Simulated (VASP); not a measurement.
# CdS (F-43m) in VASP: a series of runs

Runs on CdS. Level: LDA. Tasks: single point.

Everything below comes from runs of VASP 6.6.1. Logs are shortened: lines on timing, memory, paths and dates and some standing lists are left out, and cuts for length are marked.

## Step 1: The cell of the first run

Symmetry: F-43m, No. 216, cubic system. Conventional cell: a = 5.757 Å, b = 5.757 Å, c = 5.757 Å, α = 90.00°, β = 90.00°, γ = 90.00°. Within 3.3 Å of Cd (site symmetry -43m) lie 4 S at 2.49 Å. S (site symmetry -43m) has 4 Cd at 2.49 Å within 3.3 Å.

## Step 2: Single point, LDA

The input, INCAR:

```
PREC = Accurate
ENCUT = 500
EDIFF = 1E-6
ISMEAR = 0
SIGMA = 0.02
LREAL = F
LASPH = T
NELM = 120
ALGO = Normal
ISIF = 2
LWAVE = F
LCHARG = T
LELF = T
LVHAR = T
NBANDS = 16
GGA_COMPAT = F
```

The input, KPOINTS:

```
regular mesh
0
Gamma
  8 8 8
```

The input, POSCAR:

```
CdS
1.0
    0.0000000000      2.8782715545      2.8782715545
    2.8782715545      0.0000000000      2.8782715545
    2.8782715545      2.8782715545      0.0000000000
Cd S
1 1
Direct
    0.0000000000      0.0000000000      0.0000000000
    0.2500000000      0.2500000000      0.2500000000
```

Potentials or basis: VASP PAW LDA potentials, release 64 (Cd, S).

Launch:

```
$ cat potpaw_LDA.64/Cd/POTCAR potpaw_LDA.64/S/POTCAR > POTCAR
$ mpirun -np 1 vasp_std > vasp.out
```

OUTCAR:

```text
PREC = Accurate
   ENCUT = 500
   EDIFF = 1E-6
   ISMEAR = 0
   LREAL = F
   LASPH = T
   NELM = 120
   ISIF = 2

 ion  position               nearest neighbor table
   1  0.000  0.000  0.000-   2 2.49   2 2.49   2 2.49   2 2.49
   2  0.250  0.250  0.250-   1 2.49   1 2.49   1 2.49   1 2.49

  LATTYP: Found a face centered cubic cell.
 ALAT       =     5.7565431090

  Lattice vectors:

 A1 = (   0.0000000000,   2.8782715545,   2.8782715545)
 A2 = (   2.8782715545,   0.0000000000,   2.8782715545)
 A3 = (   2.8782715545,   2.8782715545,   0.0000000000)

Analysis of symmetry for initial positions (statically):
=====================================================================
 Subroutine PRICEL returns:
 Original cell was already a primitive cell.

 Routine SETGRP: Setting up the symmetry group for a
 face centered cubic supercell.

 Subroutine GETGRP returns: Found 24 space group operations
 (whereof 24 operations were pure point group operations)
 out of a pool of 48 trial point group operations.

The static configuration has the point symmetry T_d .

Analysis of symmetry for dynamics (positions and initial velocities):
=====================================================================
 Subroutine PRICEL returns:
 Original cell was already a primitive cell.

 Routine SETGRP: Setting up the symmetry group for a
 face centered cubic supercell.

 Subroutine GETGRP returns: Found 24 space group operations
 (whereof 24 operations were pure point group operations)
 out of a pool of 48 trial point group operations.

The dynamic configuration has the point symmetry T_d .

 Subroutine INISYM returns: Found 24 space group operations
 (whereof 24 operations are pure point group operations),
 and found     1 'primitive' translations

----------------------------------------------------------------------------------------

                                     Primitive cell

  volume of cell :      47.6898

  direct lattice vectors                    reciprocal lattice vectors
     0.000000000  2.878271554  2.878271554    -0.173715367  0.173715367  0.173715367
     2.878271554  0.000000000  2.878271554     0.173715367 -0.173715367  0.173715367
     2.878271554  2.878271554  0.000000000     0.173715367  0.173715367 -0.173715367

  length of vectors
     4.070490669  4.070490669  4.070490669     0.300883842  0.300883842  0.300883842

  position of ions in fractional coordinates (direct lattice)
     0.000000000  0.000000000  0.000000000
     0.250000000  0.250000000  0.250000000

  ion indices of the primitive-cell ions
   primitive index   ion index
                 1           1
                 2           2

----------------------------------------------------------------------------------------

 KPOINTS: regular mesh

Automatic generation of k-mesh.
 Grid dimensions read from file:
 generate k-points for:    8    8    8

 Generating k-lattice:

  Cartesian coordinates                     Fractional coordinates (reciprocal lattice)
    -0.021714421  0.021714421  0.021714421     0.125000000  0.000000000  0.000000000
     0.021714421 -0.021714421  0.021714421     0.000000000  0.125000000  0.000000000
     0.021714421  0.021714421 -0.021714421     0.000000000  0.000000000  0.125000000

  Length of vectors
     0.037610480  0.037610480  0.037610480

  Shift w.r.t. Gamma in fractional coordinates (k-lattice)
     0.000000000  0.000000000  0.000000000

 Subroutine IBZKPT returns following result:
 ===========================================

 Found     29 irreducible k-points:

 Following reciprocal coordinates:
            Coordinates               Weight
  0.000000  0.000000  0.000000      1.000000
  0.125000  0.000000  0.000000      8.000000
  0.250000  0.000000  0.000000      8.000000
  0.375000  0.000000  0.000000      8.000000
  0.500000  0.000000  0.000000      4.000000
  0.125000  0.125000  0.000000      6.000000
[... 16 lines left out ...]
  0.500000  0.250000  0.125000     48.000000
 -0.375000  0.250000  0.125000     24.000000
 [... further k-points ...]
   k-points           NKPTS =     29   k-points in BZ     NKDIM =     29   number of bands    NBANDS=     16
   number of dos      NEDOS =    301   number of ions     NIONS =      2
   total plane-waves  NPLWV =  27000
   dimension x,y,z NGX =    30 NGY =   30 NGZ =   30
   dimension x,y,z NGXF=    60 NGYF=   60 NGZF=   60
   ions per type =               1   1
   NGX,Y,Z   is equivalent  to a cutoff of  12.25, 12.25, 12.25 a.u.
   NGXF,Y,Z  is equivalent  to a cutoff of  24.51, 24.51, 24.51 a.u.
 SYSTEM =  unknown system
   PREC   = accura    normal or accurate (medium, high low for compatibility)
   ISTART =      0    job   : 0-new  1-cont  2-samecut
   ICHARG =      2    charge: 1-file 2-atom 10-const
   ISPIN  =      1    spin polarized calculation?
   LNONCOLLINEAR =      F non collinear calculations
   LSORBIT =      F    spin-orbit coupling
   LASPH  =      T    aspherical Exc in radial PAW
   ENCUT  =  500.0 eV  36.75 Ry    6.06 a.u.   7.42  7.42  7.42*2*pi/ulx,y,z
   NELM   =    120;   NELMIN=  2; NELMDL= -5     # of ELM steps
   EDIFF  = 0.1E-05   stopping-criterion for ELM
   LREAL  =      F    real-space projection
   EDIFFG = 0.1E-04   stopping-criterion for IOM
   NSW    =      0    number of steps for IOM
   IBRION =     -1    ionic relax: 0-MD 1-quasi-New 2-CG
   NFREE  =      0    steps in history (QN), initial steepest desc. (CG)
   ISIF   =      2    stress and relaxation
   ISYM   =      2    0-nonsym 1-usesym 2-fastsym
   POTIM  = 0.5000    time-step for ionic-motion
   TEBEG  =    0.0;   TEEND  =   0.0 temperature during run
   PSTRESS=    0.0 pullay stress
   NELECT =      18.0000    total number of electrons
   NUPDOWN=      -1.0000    fix difference up-down
   EMIN   =  10.00;   EMAX   =-10.00  energy-range for DOS
   EFERMI =   0.00;   METHOD = LEGACY
   ISMEAR =     0;   SIGMA  =   0.02  broadening in eV -4-tet -1-fermi 0-gaus
   EFERMI_NEDOS =   21; number of points for ismear=-14 and -15
   IALGO  =     38    algorithm
   IMIX   =      4    mixing-type and parameters
     AMIX     =   0.40;   BMIX     =  1.00
     AMIX_MAG =   1.60;   BMIX_MAG =  1.00
  volume/ion in A,a.u.               =      23.84       160.91
  Fermi-wavevector in a.u.,A,eV,Ry     =   1.183107  2.235747 19.044638  1.399741
  Thomas-Fermi vector in A             =   2.319348
   LORBIT       =      0    0 simple, 1 ext, 2 COOP (PROOUT), +10 PAW based schemes
   GGA     = CA    functional components
   LHFCALC =     F    Hartree Fock is set to
   AEXX    =    0.0000 exact exchange contribution
   IVDW    =     0    specifies the selected vdW correction
   LEPSILON=     F    determine dielectric tensor
   LRPA    =     F    only Hartree local field effects (RPA)
 non-spin polarized calculation
 Gauss-broadening in eV      SIGMA  =   0.02
  energy-cutoff  :      500.00
  volume of cell :       47.69
 maximum number of plane-waves:      1243
 NGX is ok and might be reduce to    30

 number of electron      18.0000008 magnetization

 Free energy of the ion-electron system (eV)
  ---------------------------------------------------
  ext. energy  EPLUGINS =         0.00000000
  ---------------------------------------------------
  free energy    TOTEN  =        -7.40660084 eV

  energy without entropy =       -7.40660084  energy(sigma->0) =       -7.40660084

 E-fermi :   1.5880     XC(G=0):  -9.7670

 val. band max:        1.4832617268   @ k =   0.0000   0.0000   0.0000
 cond. band min:       2.4605521043   @ k =   0.0000   0.0000   0.0000
 fundamental gap:      0.9772903775
 Fermi energy:         1.5880380138

 k-point     1 :       0.0000    0.0000    0.0000
  band No.  band energies     occupation
      1     -11.1274      2.00000
      2      -6.4547      2.00000
      3      -6.4547      2.00000
      4      -6.4547      2.00000
      5      -5.9140      2.00000
      6      -5.9140      2.00000
[... 8 lines left out ...]
     15      12.9866      0.00000
     16      12.9866      0.00000

 k-point     2 :       0.1250    0.0000    0.0000
  band No.  band energies     occupation
      1     -11.0572      2.00000
      2      -6.4295      2.00000
      3      -6.4295      2.00000
      4      -6.4016      2.00000
      5      -5.9155      2.00000
      6      -5.9155      2.00000
[... 8 lines left out ...]
     15      12.3129      0.00000
     16      13.3164      0.00000

 k-point     3 :       0.2500    0.0000    0.0000
  band No.  band energies     occupation
      1     -10.8863      2.00000
      2      -6.3751      2.00000
      3      -6.3751      2.00000
      4      -6.2013      2.00000
      5      -5.9099      2.00000
      6      -5.9099      2.00000
[... 8 lines left out ...]
     15      12.0564      0.00000
     16      12.5930      0.00000

 k-point     4 :       0.3750    0.0000    0.0000
  band No.  band energies     occupation
      1     -10.7154      2.00000
      2      -6.3335      2.00000
      3      -6.3335      2.00000
      4      -5.8870      2.00000
      5      -5.8870      2.00000
      6      -5.8057      2.00000
[... 8 lines left out ...]
     15      12.9518      0.00000
     16      12.9518      0.00000

 k-point     5 :       0.5000    0.0000    0.0000
  band No.  band energies     occupation
      1     -10.6452      2.00000
      2      -6.3209      2.00000
      3      -6.3209      2.00000
      4      -5.8715      2.00000
      5      -5.8715      2.00000
      6      -5.4926      2.00000
[... 8 lines left out ...]
     15      14.0545      0.00000
     16      14.0545      0.00000

 k-point     6 :       0.1250    0.1250    0.0000
  band No.  band energies     occupation
      1     -11.0339      2.00000
      2      -6.4148      2.00000
      3      -6.4057      2.00000
      4      -6.4057      2.00000
      5      -5.9333      2.00000
      6      -5.8995      2.00000
[... 8 lines left out ...]
     15      13.0842      0.00000
     16      14.0616      0.00000

 k-point     7 :       0.2500    0.1250    0.0000
  band No.  band energies     occupation
      1     -10.8970      2.00000
      2      -6.3747      2.00000
      3      -6.3472      2.00000
      4      -6.2683      2.00000
      5      -5.9378      2.00000
      6      -5.8855      2.00000
[... 8 lines left out ...]
     15      12.9249      0.00000
     16      14.0638      0.00000

 k-point     8 :       0.3750    0.1250    0.0000
  band No.  band energies     occupation
      1     -10.7268      2.00000
      2      -6.3305      2.00000
      3      -6.2983      2.00000
      4      -6.0181      2.00000
      5      -5.8688      2.00000
      6      -5.8341      2.00000
[... 8 lines left out ...]
     15      13.4660      0.00000
     16      13.5180      0.00000

 k-point     9 :       0.5000    0.1250    0.0000
  band No.  band energies     occupation
      1     -10.6243      2.00000
      2      -6.3090      2.00000
      3      -6.2826      2.00000
      4      -5.9221      2.00000
      5      -5.8676      2.00000
      6      -5.4838      2.00000
[... 8 lines left out ...]
     15      13.8178      0.00000
     16      14.0887      0.00000
[... 172 lines left out ...]
 k-point    19 :       0.5000    0.3750    0.0000
  band No.  band energies     occupation
      1     -10.5194      2.00000
      2      -6.2295      2.00000
      3      -6.0968      2.00000
      4      -6.0777      2.00000
      5      -5.8300      2.00000
      6      -5.4374      2.00000
[... 8 lines left out ...]
     15      14.2069      0.00000
     16      15.2110      0.00000

 k-point    20 :      -0.3750    0.3750    0.0000
  band No.  band energies     occupation
      1     -10.5110      2.00000
      2      -6.2432      2.00000
      3      -6.1257      2.00000
      4      -6.0217      2.00000
      5      -5.8639      2.00000
      6      -5.2644      2.00000
[... 8 lines left out ...]
     15      13.4945      0.00000
     16      15.7834      0.00000

 k-point    21 :       0.5000    0.5000    0.0000
  band No.  band energies     occupation
      1     -10.4969      2.00000
      2      -6.2371      2.00000
      3      -6.0617      2.00000
      4      -6.0617      2.00000
      5      -5.8139      2.00000
      6      -5.4254      2.00000
[... 8 lines left out ...]
     15      13.8448      0.00000
     16      15.0026      0.00000

 k-point    22 :       0.3750    0.2500    0.1250
  band No.  band energies     occupation
      1     -10.7609      2.00000
      2      -6.3196      2.00000
      3      -6.2890      2.00000
      4      -6.1251      2.00000
      5      -5.9118      2.00000
      6      -5.8489      2.00000
[... 8 lines left out ...]
     15      13.4941      0.00000
     16      15.2909      0.00000

 k-point    23 :       0.5000    0.2500    0.1250
  band No.  band energies     occupation
      1     -10.6267      2.00000
      2      -6.2799      2.00000
      3      -6.2489      2.00000
      4      -5.9982      2.00000
      5      -5.8772      2.00000
      6      -5.6052      2.00000
[... 8 lines left out ...]
     15      14.2942      0.00000
     16      14.5927      0.00000

 k-point    24 :      -0.3750    0.2500    0.1250
  band No.  band energies     occupation
      1     -10.5721      2.00000
      2      -6.2755      2.00000
      3      -6.2293      2.00000
      4      -5.9484      2.00000
      5      -5.8848      2.00000
      6      -5.3615      2.00000
[... 8 lines left out ...]
     15      13.7122      0.00000
     16      14.6915      0.00000

 [... further k-points ...]
[... 5 lines left out ...]
  --------------------------------------------------------------------------------------
  -------------------------------------------------------------------------------------
  Total        0.1634310      0.1634310      0.1634310      0.0000000     -0.0000000      0.0000000
  in kB        5.4905978      5.4905978      5.4905978      0.0000000     -0.0000000      0.0000000
  external PRESSURE =       5.4905978 kB  Pullay stress =       0.0000000 kB

 VOLUME and BASIS-vectors are now :
 -----------------------------------------------------------------------------
  energy-cutoff  :      500.00
  volume of cell :       47.69
      direct lattice vectors                 reciprocal lattice vectors
     0.000000000  2.878271554  2.878271554    -0.173715367  0.173715367  0.173715367
     2.878271554  0.000000000  2.878271554     0.173715367 -0.173715367  0.173715367
     2.878271554  2.878271554  0.000000000     0.173715367  0.173715367 -0.173715367

 POSITION                                       TOTAL-FORCE (eV/Angst)
 -----------------------------------------------------------------------------------
      0.00000      0.00000      0.00000        -0.000000     -0.000000     -0.000000
      1.43914      1.43914      1.43914         0.000000      0.000000      0.000000
 -----------------------------------------------------------------------------------
    total drift:                               -0.000000     -0.000000     -0.000000

  FREE ENERGIE OF THE ION-ELECTRON SYSTEM (eV)
  ---------------------------------------------------
  free  energy   TOTEN  =        -7.4066008397 eV

  energy  without entropy=       -7.4066008397  energy(sigma->0) =       -7.40660084
```

Run time: 41 s. Hardware: 1 thread of Intel Xeon 8481C, shared host; peak memory 0.15 GiB.

Results:

```yaml
Free_energy: -7.4066 eV
Pressure: 0.5 GPa
Band_gap_on_the_k_mesh: 0.98 eV
```

## Step 3: Single point, LDA

This run uses another cell than the first one, of 25.49 Å³/atom.

The input, INCAR:

```
PREC = Accurate ; ENCUT = 500
EDIFF = 1E-6 ; ISMEAR = 0
SIGMA = 0.1 ; LREAL = False
LASPH = True ; NELM = 120
ALGO = Normal ; ISIF = 2
LWAVE = False ; LCHARG = False
NBANDS = 16 ; GGA_COMPAT = False
```

The input, KPOINTS:

```
Automatic mesh
0
Gamma
  6 6 6
```

The input, POSCAR:

```
CdS
1.0
    0.0000000000      2.9429534600      2.9429534600
    2.9429534600      0.0000000000      2.9429534600
    2.9429534600      2.9429534600      0.0000000000
Cd S
1 1
Direct
    0.0000000000      0.0000000000      0.0000000000
    0.2500000000      0.2500000000      0.2500000000
```

Potentials or basis: VASP PAW LDA potentials, release 64 (Cd, S).

Launch:

```
$ cat potpaw_LDA.64/Cd/POTCAR potpaw_LDA.64/S/POTCAR > POTCAR
$ mpirun -np 1 vasp_std > vasp.out
```

Wall time 12 s (1 thread of Intel Xeon 8481C, shared host); peak memory 0.15 GiB.

It converged, with:

```yaml
Free_energy: -7.3717 eV
Pressure: -3.5 GPa
Band_gap_on_the_k_mesh: 0.83 eV
```

Levels at points of the mesh, in eV from the valence-band top:
```tsv
k point	band 6	band 7	band 8	band 9	band 10	band 11	band 12	band 13
(0.00, 0.00, 0.00)	-7.23	0.00	0.00	0.00	0.83	6.36	6.36	6.36
(0.50, 0.00, 0.00)	-6.87	-4.36	-0.73	-0.73	2.74	6.84	6.84	7.14
(0.50, 0.50, 0.00)	-6.81	-3.94	-1.83	-1.83	3.35	4.13	8.84	10.38
```

Caveat: the cell stands under tension.
